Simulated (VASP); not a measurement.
Fe2O5 (cubic X2O5 type): single point with PBE

Fe2O5 (cubic X2O5 type):

```
CELL_PARAMETERS angstrom
4.90937 0.00000 0.00000
0.00000 4.90937 0.00000
0.00000 0.00000 4.90937
ATOMIC_POSITIONS crystal
Fe 0.00000 0.00000 0.00000
Fe 0.50000 0.50000 0.00000
Fe 0.50000 0.00000 0.50000
Fe 0.00000 0.50000 0.50000
O 0.50000 0.00000 0.00000
O 0.00000 0.50000 0.00000
O 0.00000 0.00000 0.50000
O 0.50000 0.50000 0.50000
O 0.75000 0.75000 0.25000
O 0.75000 0.25000 0.75000
O 0.25000 0.75000 0.75000
O 0.75000 0.25000 0.25000
O 0.25000 0.75000 0.25000
O 0.25000 0.25000 0.75000
```

* Program: VASP 6.6.1
* Task: single point
* Functional: PBE
* Potentials or basis: VASP PAW PBE potentials, release 64 (Fe, O)
* Cutoff: 520 eV
* k mesh: 11 × 11 × 11
* Occupations: fermi-dirac, width 0.0612256 eV
* Spin: no spin polarisation
* Dipole correction: no
* Further INCAR settings: ALGO = Normal; EDIFF = 1e-06; NBANDS = 59

| Quantity | Value |
| --- | --- |
| Pressure | -3.9 GPa |
| Band gap on the k mesh | zero (band 46 reaches 5.02 eV, above the bottom of band 47 at 4.33 eV) |

Levels at points of the mesh, in eV from the Fermi level:
```csv
k point,band 43,band 44,band 45,band 46,band 47,band 48,band 49,band 50,band 51,band 52
"(0.00, 0.00, 0.00)",-0.58,-0.24,-0.24,-0.16,-0.16,-0.16,0.14,0.14,0.14,0.40
```

It took 5 min on 1 thread of Intel(R) Xeon(R) 6975P-C (Granite Rapids), on a shared host, peak memory 0.4 GiB.

Caveat: the run has no spin polarisation; semilocal functionals often make such compounds metallic where correlation or magnetic order opens a gap, which also shifts bond lengths. With open d or f shells a metallic result of PBE can be an artefact of self-interaction; +U or a hybrid may open a gap.
